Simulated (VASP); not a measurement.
A run of VASP 6.6.1 is set up as follows.

INCAR

```
SYSTEM = Mg2Zn3O
PREC     = Accurate       ! precision mode
ENCUT    = 600            ! plane-wave cutoff, eV
EDIFF    = 1E-6           ! SCF threshold, eV
ISMEAR   = 0              ! smearing method
SIGMA    = 0.2            ! smearing width, eV
LREAL    = .False.        ! projectors in reciprocal space
LASPH    = .True.         ! aspherical terms in the spheres
NELM     = 120            ! most SCF steps
ALGO     = Normal         ! electronic algorithm
ISIF     = 2              ! what is computed and relaxed
LWAVE    = .False.        ! write WAVECAR
LCHARG   = .False.        ! write CHGCAR
GGA      = PE             ! functional
NBANDS   = 32             ! bands
GGA_COMPAT= .False.
```

Contents of KPOINTS:

```
Automatic mesh
0
Gamma
  4 4 5
  0 0 0
```

The input POSCAR:

```
Mg2Zn3O
1.0
    4.8844314142      0.0000000000      0.0000000000
   -2.4422157071      4.2300416877      0.0000000000
    0.0000000000      0.0000000000      5.1805514700
Mg Zn O
2 3 1
Direct
    0.3333333333      0.6666666667      0.0000000000
    0.6666666667      0.3333333333      0.0000000000
    0.5000000000      0.0000000000      0.5000000000
    0.0000000000      0.5000000000      0.5000000000
    0.5000000000      0.5000000000      0.5000000000
    0.0000000000      0.0000000000      0.0000000000
```

Potentials or basis: VASP PAW PBE potentials, release 64 (Mg, Zn, O).

Launch:

```sh
$ cat potpaw_PBE.64/Mg/POTCAR potpaw_PBE.64/Zn/POTCAR potpaw_PBE.64/O/POTCAR > POTCAR
$ mpirun -np 1 vasp_std > vasp.out
```

Task: Predict the band gap on the k mesh.

Result: Zero (band 23 reaches 3.03 eV, above the bottom of band 24 at 1.83 eV).

Task: Estimate the pressure.

Result: 0.1 GPa.

Caveat: the k points lie up to 0.37 Å⁻¹ apart.

Run time: the PBE single point behind this (6 atoms in its input) took 34 s on one MPI rank of Intel Xeon 6975P-C (Granite Rapids). The host was shared with other jobs, which can slow a run.
